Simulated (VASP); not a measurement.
TaTeS: single point with PBE+D3(BJ)

TaTeS, a slab with vacuum:

```xyz
3
Lattice="3.4859 0.0000 0.0000 -1.7430 3.0189 0.0000 0.0000 0.0000 32.0000" Properties=species:S:1:pos:R:3 pbc="T T T"
Ta    0.0000    0.0000   16.1761
S     0.0000    2.0126   17.6004
Te    0.0000    2.0126   14.2235
```

* Program: VASP 6.6.1
* Task: single point
* Functional: PBE
* Dispersion: D3(BJ)
* Potentials or basis: VASP PAW PBE potentials, release 64 (Ta_pv, S, Te)
* Cutoff: 400 eV
* k mesh: 15 × 15 × 1
* Occupations: gaussian, width 0.1 eV
* Spin: no spin polarisation
* Dipole correction: yes
* Further INCAR settings: ALGO = Normal; EDIFF = 1e-06; NBANDS = 18; NELMDL = -8

The largest force is 0.020 eV/Å, the band gap on the k mesh is zero (an odd number of electrons rules out a gap without spin polarisation) and the dispersion energy per atom is -0.327 eV.

Forces in eV/Å, atoms in the order of the input:
```
Ta   0.000  0.000  0.006
S    0.000  0.000  0.013
Te   0.000  0.000 -0.020
```

Levels at points of the mesh, in eV from the Fermi level:
```
           k point  band 9  band 10  band 11  band 12  band 13  band 14
(0.00, 0.00, 0.00)   -2.19    -0.36    -0.36     0.90     3.07     3.07
```

Wall time 3.5 min on 1 thread of Intel Xeon 8259CL, on a shared host, peak memory 0.41 GiB.

Caveat: spin-orbit coupling is left out, which moves the levels of the heavy elements; an odd number of electrons without spin polarisation forces a metal; a magnetic or distorted state may lie lower.
